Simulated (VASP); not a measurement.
# Rb in VASP: single point with PBE

Aim: the single point of Rb with PBE.

Program: VASP 6.6.1. These are calculated values, not measurements. Logs are shortened: lines on timing, memory, paths and dates and some standing lists are left out, and cuts for length are marked.

### 1 The cell of the first run

The cell holds a sublattice, 2 atoms: a = 7.864 Å, b = 7.864 Å, c = 7.864 Å, α = 60.00°, β = 60.00°, γ = 60.00°.

### 2 Single point, PBE

INCAR reads:

```
PREC = Accurate ; ENCUT = 400
EDIFF = 1E-6 ; ISMEAR = 0
SIGMA = 0.1 ; LREAL = False
LASPH = True ; NELM = 120
ALGO = Normal ; ISIF = 2
LWAVE = False ; LCHARG = True
GGA = PE ; LELF = True
LVHAR = True ; NBANDS = 16
GGA_COMPAT = False
```

KPOINTS reads:

```
regular mesh
0
Gamma
  4 4 4
```

POSCAR reads:

```
Rb
1.0
    0.0000000000      5.5605810000      5.5605810000
    5.5605810000      0.0000000000      5.5605810000
    5.5605810000      5.5605810000      0.0000000000
Rb
2
Direct
    0.7500000000      0.7500000000      0.7500000000
    0.2500000000      0.2500000000      0.2500000000
```

Potentials or basis: VASP PAW PBE potentials, release 64 (Rb_sv).

Launch:

```sh
$ cat potpaw_PBE.64/Rb_sv/POTCAR > POTCAR
$ mpirun -np 1 vasp_std > vasp.out
```

OUTCAR:

```text
PREC = Accurate
   ENCUT = 400
   EDIFF = 1E-6
   ISMEAR = 0
   LREAL = False
   LASPH = True
   NELM = 120
   ISIF = 2
   GGA = PE

 ion  position               nearest neighbor table
   1  0.750  0.750  0.750-   2 5.56   2 5.56   2 5.56   2 5.56   2 5.56   2 5.56
   2  0.250  0.250  0.250-   1 5.56   1 5.56   1 5.56   1 5.56   1 5.56   1 5.56

  LATTYP: Found a face centered cubic cell.
 ALAT       =    11.1211620000

  Lattice vectors:

 A1 = (   0.0000000000,   5.5605810000,   5.5605810000)
 A2 = (   5.5605810000,   0.0000000000,   5.5605810000)
 A3 = (   5.5605810000,   5.5605810000,   0.0000000000)

Analysis of symmetry for initial positions (statically):
=====================================================================
 Subroutine PRICEL returns following result:

  LATTYP: Found a simple cubic cell.
 ALAT       =     5.5605810000

  Lattice vectors:

 A1 = (  -5.5605810000,   0.0000000000,   0.0000000000)
 A2 = (   0.0000000000,   0.0000000000,   5.5605810000)
 A3 = (   0.0000000000,   5.5605810000,   0.0000000000)

   2 primitive cells build up your supercell.

 Routine SETGRP: Setting up the symmetry group for a
 face centered cubic supercell.

 Subroutine GETGRP returns: Found 48 space group operations
 (whereof 48 operations were pure point group operations)
 out of a pool of 48 trial point group operations.

The static configuration has the point symmetry O_h .

Analysis of symmetry for dynamics (positions and initial velocities):
=====================================================================
 Subroutine PRICEL returns following result:

  LATTYP: Found a simple cubic cell.
 ALAT       =     5.5605810000

  Lattice vectors:

 A1 = (  -5.5605810000,   0.0000000000,   0.0000000000)
 A2 = (   0.0000000000,   0.0000000000,   5.5605810000)
 A3 = (   0.0000000000,   5.5605810000,   0.0000000000)

   2 primitive cells build up your supercell.

 Routine SETGRP: Setting up the symmetry group for a
 face centered cubic supercell.

 Subroutine GETGRP returns: Found 48 space group operations
 (whereof 48 operations were pure point group operations)
 out of a pool of 48 trial point group operations.

The dynamic configuration has the point symmetry O_h .

 Subroutine INISYM returns: Found 48 space group operations
 (whereof 48 operations are pure point group operations),
 and found     2 'primitive' translations

[... 74 lines left out ...]
   NELM   =    120;   NELMIN=  2; NELMDL= -5     # of ELM steps
   EDIFF  = 0.1E-05   stopping-criterion for ELM
   LREAL  =      F    real-space projection
   EDIFFG = 0.1E-04   stopping-criterion for IOM
   NSW    =      0    number of steps for IOM
   IBRION =     -1    ionic relax: 0-MD 1-quasi-New 2-CG
   NFREE  =      0    steps in history (QN), initial steepest desc. (CG)
   ISIF   =      2    stress and relaxation
   ISYM   =      2    0-nonsym 1-usesym 2-fastsym
   POTIM  = 0.5000    time-step for ionic-motion
   TEBEG  =    0.0;   TEEND  =   0.0 temperature during run
   PSTRESS=    0.0 pullay stress
   NELECT =      18.0000    total number of electrons
   NUPDOWN=      -1.0000    fix difference up-down
   EMIN   =  10.00;   EMAX   =-10.00  energy-range for DOS
   EFERMI =   0.00;   METHOD = LEGACY
   ISMEAR =     0;   SIGMA  =   0.10  broadening in eV -4-tet -1-fermi 0-gaus
   EFERMI_NEDOS =   21; number of points for ismear=-14 and -15
   IALGO  =     38    algorithm
   IMIX   =      4    mixing-type and parameters
     AMIX     =   0.40;   BMIX     =  1.00
     AMIX_MAG =   1.60;   BMIX_MAG =  1.00
  volume/ion in A,a.u.               =     171.93      1160.26
  Fermi-wavevector in a.u.,A,eV,Ry     =   0.612400  1.157269  5.102651  0.375034
  Thomas-Fermi vector in A             =   1.668675
   LORBIT       =      0    0 simple, 1 ext, 2 COOP (PROOUT), +10 PAW based schemes
   GGA     = PE    functional components
   LHFCALC =     F    Hartree Fock is set to
   AEXX    =    0.0000 exact exchange contribution
   IVDW    =     0    specifies the selected vdW correction
   LEPSILON=     F    determine dielectric tensor
   LRPA    =     F    only Hartree local field effects (RPA)
 non-spin polarized calculation
 Gauss-broadening in eV      SIGMA  =   0.10
  energy-cutoff  :      400.00
  volume of cell :      343.87
 maximum number of plane-waves:      6266
 NGX is ok and might be reduce to    54
   NGX = 25   NGY = 25   NGZ = 25

 number of electron      18.0000001 magnetization

 Free energy of the ion-electron system (eV)
  ---------------------------------------------------
  ext. energy  EPLUGINS =         0.00000000
  ---------------------------------------------------
  free energy    TOTEN  =        -1.42402419 eV

  energy without entropy =       -1.41684335  energy(sigma->0) =       -1.42043377

 E-fermi :  -0.9023     XC(G=0):  -4.1214

 val. band max:       -1.1988289020   @ k =   0.5000   0.5000   0.0000
 cond. band min:      -0.8306281407   @ k =  -0.2500   0.5000   0.2500
 fundamental gap:      0.3682007613
 Fermi energy:        -0.9022697186

 k-point     1 :       0.0000    0.0000    0.0000
  band No.  band energies     occupation
      1     -30.3747      2.00000
      2     -30.3739      2.00000
      3     -14.4478      2.00000
      4     -14.4478      2.00000
      5     -14.4478      2.00000
      6     -14.4348      2.00000
[... 129 lines left out ...]
      3     -14.4501      2.00000
      4     -14.4501      2.00000
      5     -14.4414      2.00000
      6     -14.4414      2.00000
[... 8 lines left out ...]
     15       1.4119      0.00000
     16       1.4119      0.00000

------------------------ aborting loop because EDIFF is reached ----------------------------------------

  FORCE on cell =-STRESS in cart. coord.  units (eV):
  Direction    XX          YY          ZZ          XY          YZ          ZX
  --------------------------------------------------------------------------------------
  -------------------------------------------------------------------------------------
  Total       -0.9084135     -0.9084135     -0.9084135     -0.0000000      0.0000000      0.0000000
  in kB       -4.2325651     -4.2325651     -4.2325651     -0.0000000      0.0000000      0.0000000
  external PRESSURE =      -4.2325651 kB  Pullay stress =       0.0000000 kB

 VOLUME and BASIS-vectors are now :
 -----------------------------------------------------------------------------
  energy-cutoff  :      400.00
  volume of cell :      343.87
      direct lattice vectors                 reciprocal lattice vectors
     0.000000000  5.560581000  5.560581000    -0.089918661  0.089918661  0.089918661
     5.560581000  0.000000000  5.560581000     0.089918661 -0.089918661  0.089918661
     5.560581000  5.560581000  0.000000000     0.089918661  0.089918661 -0.089918661

 POSITION                                       TOTAL-FORCE (eV/Angst)
 -----------------------------------------------------------------------------------
      8.34087      8.34087      8.34087         0.000000      0.000000      0.000000
      2.78029      2.78029      2.78029        -0.000000     -0.000000     -0.000000
 -----------------------------------------------------------------------------------
    total drift:                                0.000000      0.000000      0.000000

  FREE ENERGIE OF THE ION-ELECTRON SYSTEM (eV)
  ---------------------------------------------------
  free  energy   TOTEN  =        -1.4240241923 eV

  energy  without entropy=       -1.4168433546  energy(sigma->0) =       -1.42043377
```

Run time: 3.4 min. Hardware: 1 thread of Intel Xeon 8259CL, shared host; peak memory 0.37 GiB.

What came out:

| Item | Value |
| --- | --- |
| Free energy | -1.4240 eV |
| Pressure | -0.4 GPa |
| Band gap on the k mesh | zero (band 9 reaches -0.83 eV, above the bottom of band 10 at -1.26 eV) |

Levels at points of the mesh, in eV from the Fermi level:
```csv
k point,band 6,band 7,band 8,band 9,band 10,band 11,band 12,band 13
"(0.00, 0.00, 0.00)",-13.53,-13.53,-13.53,-1.36,1.75,1.75,1.75,2.09
"(0.50, 0.00, 0.00)",-13.54,-13.54,-13.54,-0.36,-0.36,1.79,1.79,1.79
"(0.50, 0.50, 0.00)",-13.53,-13.53,-13.53,-0.30,0.25,0.88,1.07,1.30
```
